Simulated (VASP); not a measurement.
A run of VASP 6.6.1 is set up as follows.

Contents of INCAR:

```
SYSTEM = CoSi2
ALGO     = Normal         ! electronic algorithm
EDIFF    = 1E-6           ! SCF threshold, eV
ENCUT    = 520            ! plane-wave cutoff, eV
GGA      = PS             ! functional
ISIF     = 2              ! what is computed and relaxed
ISMEAR   = 0              ! smearing method
LASPH    = .True.         ! aspherical terms in the spheres
LCHARG   = .False.        ! write CHGCAR
LREAL    = .False.        ! projectors in reciprocal space
LWAVE    = .False.        ! write WAVECAR
NBANDS   = 46             ! bands
NELM     = 80             ! most SCF steps
PREC     = Accurate       ! precision mode
SIGMA    = 0.15           ! smearing width, eV
```

KPOINTS

```
k-points
0
Gamma
  10 10 10
  0 0 0
```

Contents of POSCAR:

```
CoSi2
1.0
    5.3125079440      0.0000000000      0.0000000000
    0.0000000000     -5.3125079440      0.0000000000
    0.0000000000      0.0000000000     -5.3125079440
Co Si
4 8
Direct
    0.0000000000      0.0000000000      0.0000000000
    0.5000000000      0.5000000000      0.0000000000
    0.5000000000      0.0000000000      0.5000000000
    0.0000000000      0.5000000000      0.5000000000
    0.2500000000      0.2500000000      0.2500000000
    0.7500000000      0.7500000000      0.2500000000
    0.7500000000      0.2500000000      0.7500000000
    0.2500000000      0.7500000000      0.7500000000
    0.7500000000      0.7500000000      0.7500000000
    0.2500000000      0.2500000000      0.7500000000
    0.2500000000      0.7500000000      0.2500000000
    0.7500000000      0.2500000000      0.2500000000
```

Potentials or basis: VASP PAW PBE potentials, release 64 (Co, Si).

Launch:

```sh
$ cat potpaw_PBE.64/Co/POTCAR potpaw_PBE.64/Si/POTCAR > POTCAR
$ mpirun -np 1 vasp_std > vasp.out
```

Q: Estimate the pressure.

A: 0.1 GPa.

Q: What does it give for the band gap on the k mesh?

A: Zero (bands 34 and 35 overlap by 1.69 eV).

Caveat: the PAW data sets were made with another functional, which shifts forces and pressure a little; the run has no spin polarisation. Spin polarisation is off, so any magnetic state and its effect on volume and gap are missing.

Timing: the PBEsol single point behind this (12 atoms in its input) took 11 min of wall time on one MPI rank of Intel Xeon 8259CL. The host was shared with other jobs, which can slow a run.
